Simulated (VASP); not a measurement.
Crystal: TaSi5B2.

```
CELL_PARAMETERS angstrom
4.03939 0.00000 0.00000
-2.01969 3.49821 0.00000
0.00000 0.00000 7.81547
ATOMIC_POSITIONS crystal
Ta 0.00000 0.00000 0.50000
Si 0.33333 0.66667 0.03868
Si 0.66667 0.33333 0.96132
Si 0.00000 0.00000 0.22004
Si 0.00000 0.00000 0.77996
Si 0.00000 0.00000 0.00000
B 0.33333 0.66667 0.66143
B 0.66667 0.33333 0.33857
```

The cell was generated, and may not be a known phase.

```yaml
Program: VASP 6.6.1
Task: relaxation of cell and atoms
Functional: PBE
Potentials_or_basis: VASP PAW PBE potentials, release 64 (Ta_pv, Si, B)
Cutoff: 600 eV
k_mesh: 5 × 5 × 2
Occupations: gaussian, width 0.2 eV
Spin: no spin polarisation
```

At the start: pressure 38.6 GPa; volume 13.80 Å³/atom.

Task: How do energy, volume and symmetry change on relaxing?

Result: Over 25 steps the energy falls by 1994.7 meV/atom and the volume is 13.44 Å³/atom (-2.7 %); space group P-3m1 (No. 164, to 0.1 Å) before and after.

Step by step:
```tsv
step	energy change (eV)	largest force (eV/Å)	pressure (GPa)	volume (Å³)
1	0.0000	15.4207	38.61	110.44
2	-7.2269	4.3223	-4.72	160.16
3	-7.2080	4.3015	-4.68	160.99
4	-9.4074	4.4316	-2.43	149.85
5	-9.4079	4.3426	-2.83	150.52
6	-11.0150	2.8207	-1.81	139.90
7	-12.5182	3.2300	-1.63	127.67
8	-14.2050	2.4192	5.46	104.54
9	-15.3401	1.6555	1.29	105.49
10	-15.4198	1.0874	0.22	105.35
11	-15.8677	0.3468	3.76	105.42
12	-15.8711	0.2906	3.30	105.45
13	-15.8711	0.3014	3.41	105.44
14	-15.8645	0.0772	-4.22	111.46
15	-15.9052	0.1796	-0.43	108.25
16	-15.9129	0.1327	-0.21	108.04
17	-15.9195	0.2945	0.32	107.56
18	-15.9245	0.2480	0.14	107.61
19	-15.9373	0.1610	-0.36	107.78
20	-15.9453	0.2069	-1.18	108.09
21	-15.9464	0.1749	-0.91	107.98
22	-15.9514	0.1525	-0.60	107.78
23	-15.9544	0.1230	-0.11	107.49
24	-15.9556	0.1119	-0.07	107.49
25	-15.9575	0.0783	0.09	107.51
```

Final structure:
```yaml
crystal:
  lattice:
    - [3.21209, 0.00000, 0.00000]
    - [-1.60604, 2.78175, 0.00000]
    - [0.00000, 0.00000, 12.03162]
  atoms:
    - { symbol: Ta, position: [0.00000, 0.00000, 0.50000] }
    - { symbol: Si, position: [0.33333, 0.66667, 0.13895] }
    - { symbol: Si, position: [0.66667, 0.33333, 0.86105] }
    - { symbol: Si, position: [0.00000, 0.00000, 0.28866] }
    - { symbol: Si, position: [0.00000, 0.00000, 0.71134] }
    - { symbol: Si, position: [0.00000, 0.00000, 0.00000] }
    - { symbol: B, position: [0.33333, 0.66667, 0.62557] }
    - { symbol: B, position: [0.66667, 0.33333, 0.37443] }
```

Caveat: the k points lie up to 0.45 Å⁻¹ apart in the final cell, too coarse for converged energies and pressures of a metal; a cell axis changed by over 15 % at a fixed basis, so the end point is rough; an odd number of electrons without spin polarisation forces a metal; a magnetic or distorted state may lie lower; the relaxation stopped at a loose force limit of 0.08 eV/Å, so its end isn't a converged minimum.

Cost: the PBE cell relaxation behind this (8 atoms in its input) took 11 min (wall time) on one MPI rank of Intel Xeon Platinum 8375C (Ice Lake). The command was `mpirun -np 1 vasp_std > vasp.out`. The host was shared with other jobs, which can slow a run.
